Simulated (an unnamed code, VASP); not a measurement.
**HfTe2W2: VASP beside the unnamed code**

```
CELL_PARAMETERS angstrom
4.07989 0.00000 0.00000
0.00000 4.07989 0.00000
0.00000 0.00000 7.13047
ATOMIC_POSITIONS crystal
Hf 0.50000 0.50000 0.78516
Te 0.50000 0.00000 0.46518
Te 0.00000 0.50000 0.46518
W 0.50000 0.00000 0.07300
W 0.00000 0.50000 0.07300
```

Alike in both runs: task relaxation of cell and atoms; functional PBE; k mesh 10 × 10 × 6; occupations gaussian, width 0.1 eV; no spin polarisation.

|  | VASP | unnamed code |
| --- | --- | --- |
| version | VASP 6.6.1 | unnamed code |
| potentials or method | VASP PAW PBE potentials, release 64 (Hf_pv, Te, W_sv) | scalar-relativistic, plane waves, PAW |
| plane-wave cutoff (eV) | 600 | 420 |
| valence electrons in the cell | 50 | 86 |

```tsv
	VASP	unnamed code	unnamed code less VASP
gap on the k mesh at the Fermi level, each at its own relaxed structure (eV)	none	none	-
relaxed volume (Å³/atom)	23.81	23.82	+0.020
relaxed length of the cell vector where the two differ most in proportion (Å)	7.198	7.208	+0.0101
```

A gap of «none» marks a metal or a gap that the smearing closes. VASP's potentials hold 50 valence electrons a cell and the unnamed code's 86, so a difference there can come from the potentials and not from the codes.

Neither program's run includes spin-orbit coupling.

Cost of the runs:

- unnamed code: 5.2 min of wall time on 1 thread of an Intel Xeon Platinum 8259CL (Skylake/Cascade Lake), started by `dft run input.yaml --threads 1 --pin off --max-ram 2560MiB --backend cpu --events-out ev --progress --plain --runs-dir out`.

Each run was timed once on a shared host, so it is rough. The unnamed code's time covers its whole relaxation, of 6 steps. The unnamed code was a development build.
